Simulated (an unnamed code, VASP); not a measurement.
One calculation of MgV2O6, two programs

```
Mg V O
1.0
     4.66277   -1.71965    0.00459
     4.66277    1.71965    0.00459
    -2.50274    0.00000    6.30390
Mg V O
1 2 6
Direct
  0.00000 0.00000 0.00000
  0.80488 0.80488 0.34048
  0.19512 0.19512 0.65952
  0.95846 0.95846 0.27347
  0.04154 0.04154 0.72653
  0.69153 0.69153 0.56360
  0.30847 0.30847 0.43640
  0.65120 0.65120 0.11461
  0.34880 0.34880 0.88539
```

Alike in both runs: functional r2SCAN; k mesh 8 × 8 × 4; occupations gaussian, width 0.02 eV; no spin polarisation.

The unnamed code relaxed the structure, and its values are those at the end. VASP's run is a single point on that final structure, the one shown.

|  | VASP | unnamed code |
| --- | --- | --- |
| version | VASP 6.6.1 | unnamed code |
| potentials or method | VASP PAW PBE potentials, release 64 (Mg, V_sv, O) | scalar-relativistic, plane waves, PAW |
| plane-wave cutoff (eV) | 660 | 500 |
| valence electrons in the cell | 64 | 72 |

The unnamed code gave:

* gap on the k mesh at the Fermi level (eV): 3.02
* least direct gap on the mesh (eV): 3.06
* pressure (GPa): 0.0
* rms of the force components (eV/Å): 0.001

Q: Which values does VASP return?

A: gap on the k mesh at the Fermi level (eV): 3.00; least direct gap on the mesh (eV): 3.04; pressure (GPa): 0.9; rms of the force components (eV/Å): 0.180.

VASP's potentials were made for PBE, not for r2SCAN. One of these differences is far larger than is usual between the two programs; its cause wasn't traced. With one functional, cell and mesh, what is left measures potentials, basis and numerics. VASP's potentials hold 64 valence electrons a cell and the unnamed code's 72, so a difference there can come from the potentials and not from the codes.

How long it took:

|  | unnamed code | VASP |
| --- | --- | --- |
| wall time | 7.8 min | not given |
| run on | 2 threads | 1 core |
| processor | Intel Xeon at 2.5 GHz (Skylake/Cascade Lake) | virtual AMD Turin |
| launch command | `dft run input.yaml --threads 2 --pin off --max-ram 5120MiB --backend cpu --events-out ev --progress --plain --runs-dir out` | `mpirun -np 1 vasp_std > vasp.out` |

Each run was timed once on a shared host, so it is rough. The unnamed code's time covers its whole relaxation, of 11 steps. The unnamed code was a development build. These times show the scale of the cost.
